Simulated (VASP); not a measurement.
**AlV2N3: single point with PBE**

The system is AlV2N3.

```
Al V N
1.0
     2.40927    1.39099    2.62960
    -2.40927    1.39099    2.62960
     0.00000   -2.78198    2.62960
Al V N
1 2 3
Direct
  0.50000 0.50000 0.50000
  0.83791 0.83791 0.83791
  0.16209 0.16209 0.16209
  0.00000 0.33213 0.66787
  0.33213 0.66787 0.00000
  0.66787 0.00000 0.33213
```

* Program: VASP 6.6.1
* Task: single point
* Functional: PBE
* Potentials or basis: VASP PAW PBE potentials, release 64 (Al, V_sv, N)
* Cutoff: 600 eV
* k mesh: 6 × 6 × 6
* Occupations: gaussian, width 0.1 eV
* Spin: collinear spin, ferromagnetic start
* Starting moments: [0.0, -2.0, -2.0, 0.0, 0.0, 0.0] μB

```json
{
  "Pressure": "0.1 GPa",
  "Largest force": "0.133 eV/Å",
  "Band gap on the k mesh": "zero (filled and empty bands overlap)",
  "Net moment": "0.00 μB per cell",
  "Valence electrons inside the program's atomic spheres": "Al 0.71; V 11.71; N 3.74"
}
```

Forces on the atoms (eV/Å):
```
Al   0.000  0.000  0.000
V    0.000  0.000  0.133
V    0.000  0.000 -0.133
N    0.003 -0.006  0.000
N   -0.006  0.000  0.000
N    0.003  0.006  0.000
```

Stress tensor (GPa, compression positive):
```
 0.26  0.00  0.00
 0.00  0.26  0.00
 0.00  0.00 -0.17
```

Levels at points of the mesh, in eV from the Fermi level:
Spin up:
```csv
k point,band 19,band 20,band 21,band 22,band 23,band 24,band 25,band 26
"(0.00, 0.00, 0.00)",-3.17,-1.71,-1.58,0.79,0.79,2.13,2.33,2.33
"(0.50, 0.00, 0.00)",-3.21,-2.95,-0.95,-0.19,0.19,1.50,1.89,2.14
"(0.50, 0.50, 0.00)",-2.73,-2.34,-1.72,-0.37,0.18,1.39,1.70,1.97
"(0.50, 0.50, 0.50)",-2.09,-2.09,-0.18,-0.18,1.22,1.59,1.59,1.84
```
Spin down:
```
           k point  band 19  band 20  band 21  band 22  band 23  band 24  band 25  band 26
(0.00, 0.00, 0.00)    -3.17    -1.71    -1.58     0.78     0.78     2.13     2.33     2.33
(0.50, 0.00, 0.00)    -3.21    -2.95    -0.96    -0.20     0.19     1.50     1.88     2.13
(0.50, 0.50, 0.00)    -2.73    -2.34    -1.73    -0.37     0.18     1.39     1.69     1.97
(0.50, 0.50, 0.50)    -2.09    -2.09    -0.18    -0.18     1.22     1.59     1.59     1.84
```

Run time: 110 s on 1 thread of Oxide Virtual Turin-like Processor, on a shared host, peak memory 0.24 GiB.

Caveat: the moments typed at the start vanished in this run. With open d or f shells a metallic result of PBE can be an artefact of self-interaction; +U or a hybrid may open a gap.
